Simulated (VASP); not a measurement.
Set up this calculation in VASP 6.6.1, as the native input.

| Property | Result |
| --- | --- |
| Task | single point |
| Functional | PBE |
| Potentials or basis | VASP PAW PBE potentials, release 64 (Mg, Ti_sv, Cr_pv, S) |
| Cutoff | 520 eV |
| k mesh | 6 × 6 × 6 |
| Occupations | fermi-dirac, width 0.05 eV |
| Spin | collinear spin, ferromagnetic start |
| Starting moments | [0.0, 0.0, 1.0, 3.0, 3.0, 3.0, 0.0, 0.0, 0.0, 0.0, 0.0, 0.0, 0.0, 0.0] μB |
| Dipole correction | no |
| Further INCAR settings | ALGO = Normal; EDIFF = 1e-07; NBANDS = 67 |

The structure of Mg2TiCr3S8 lies in POSCAR:

```
Mg2TiCr3S8
1.0
    3.6424483509      2.1029685359      5.8839583811
   -3.6424483509      2.1029685359      5.8839583811
    0.0000000000     -4.2059370718      5.8839583811
Mg Ti Cr S
2 1 3 8
Direct
    0.8756402307      0.8756402307      0.8756402307
    0.1243597693      0.1243597693      0.1243597693
    0.5000000000      0.5000000000      0.5000000000
    0.5000000000      0.5000000000      0.0000000000
    0.0000000000      0.5000000000      0.5000000000
    0.5000000000      0.0000000000      0.5000000000
    0.7367449295      0.7367449295      0.7367449295
    0.2593481254      0.2593481254      0.7133000256
    0.2593481254      0.7133000256      0.2593481254
    0.7133000256      0.2593481254      0.2593481254
    0.7406518746      0.2866999744      0.7406518746
    0.2866999744      0.7406518746      0.7406518746
    0.2632550705      0.2632550705      0.2632550705
    0.7406518746      0.7406518746      0.2866999744
```

The input as run:

INCAR

```
SYSTEM = Mg2TiCr3S8
PREC = Accurate
ENCUT = 520
EDIFF = 1E-7
ISMEAR = -1
SIGMA = 0.05
LREAL = .False.
LASPH = .True.
NELM = 150
ALGO = Normal
ISIF = 2
LWAVE = .False.
LCHARG = .False.
ISPIN = 2
MAGMOM = 0 0 1 3 3 3 0 0 0 0 0 0 0 0
LORBIT = 11
LMAXMIX = 4
GGA = PE
NBANDS = 67
KPAR = 4
```

KPOINTS

```
regular mesh
0
Gamma
  6 6 6
  0 0 0
```

Potentials or basis: VASP PAW PBE potentials, release 64 (Mg, Ti_sv, Cr_pv, S).

Launch:

```bash
$ cat potpaw_PBE.64/Mg/POTCAR potpaw_PBE.64/Ti_sv/POTCAR potpaw_PBE.64/Cr_pv/POTCAR potpaw_PBE.64/S/POTCAR > POTCAR
$ mpirun -np 4 vasp_std > vasp.out
```

It gave:

| Quantity | Value |
| --- | --- |
| Pressure | -0.3 GPa |
| Largest force | 0.023 eV/Å |
| Net moment | 9.91 μB per cell |
| Site moments | Mg +0.01; Ti +0.68; Cr +2.96; S -0.07, -0.06 (each value once) μB |
| Valence electrons inside the program's atomic spheres | Mg 0.35; Ti 10.13; Cr 10.57; S 3.76, 3.77 (each value once) |

Caveat: the run started ferromagnetic, and an antiferromagnetic order may lie lower in energy.

It took 5.9 min on 4 MPI ranks on AMD EPYC 9R45 96-Core Processor (Zen 5) (shared host), peak memory 1.1 GiB a rank.
